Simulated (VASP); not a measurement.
A run of VASP 6.6.1 is set up as follows.

The input INCAR:

```
SYSTEM = Zr4WSe2
  PREC = Accurate
  ENCUT = 400
  EDIFF = 1E-6
  ISMEAR = 1
  SIGMA = 0.1
  LREAL = .FALSE.
  LASPH = .TRUE.
  NELM = 120
  ALGO = Normal
  ISIF = 2
  LWAVE = .FALSE.
  LCHARG = .FALSE.
  LDIPOL = .TRUE.
  IDIPOL = 3
  DIPOL = 0.5 0.5 0.497
  GGA = PS
  IVDW = 13
  NBANDS = 46
  GGA_COMPAT = .FALSE.
  NELMDL = -8
```

The input KPOINTS:

```
regular mesh
0
G
  12 12 1
  0 0 0
```

File POSCAR:

```
Zr4WSe2
1.0
    3.2499138488      0.0000000000      0.0000000000
   -1.6249569244      2.8145079532      0.0000000000
    0.0000000000      0.0000000000     27.8969137865
Zr Se W
4 2 1
Direct
    0.6666666667      0.3333333333      0.2509238138
    0.3333333333      0.6666666667      0.3352596989
    0.6666666667      0.3333333333      0.4280361046
    0.3333333333      0.6666666667      0.5158785232
    0.6666666667      0.3333333333      0.5877634839
    0.6666666667      0.3333333333      0.7109010265
    0.3333333333      0.6666666667      0.6508316458
```

Potentials or basis: VASP PAW PBE potentials, release 64 (Zr_sv, Se, W_sv).

Launch:

```bash
$ cat potpaw_PBE.64/Zr_sv/POTCAR potpaw_PBE.64/Se/POTCAR potpaw_PBE.64/W_sv/POTCAR > POTCAR
$ mpirun -np 1 vasp_std > vasp.out
```

Q: Estimate the band gap on the k mesh.

A: Zero (bands 37 and 38 overlap by 0.99 eV).

Q: Predict the dispersion energy per atom.

A: -0.170 eV.

Q: What does it give for the largest force?

A: 0.059 eV/Å.

Forces in eV/Å, atoms in the order of the input:
```
Zr   0.000  0.000 -0.006
Zr   0.000  0.000  0.000
Zr   0.000  0.000 -0.002
Zr   0.000  0.000 -0.013
Se   0.000  0.000 -0.024
Se   0.000  0.000  0.059
W    0.000  0.000 -0.014
```

Caveat: the PAW data sets were made with another functional, which shifts forces and pressure a little; spin-orbit coupling is left out, which moves the levels of the heavy elements.

The PBEsol+D4 single point behind this (7 atoms in its input) took 6.7 min of wall time on one MPI rank of Intel Xeon 8481C. The host was shared with other jobs.
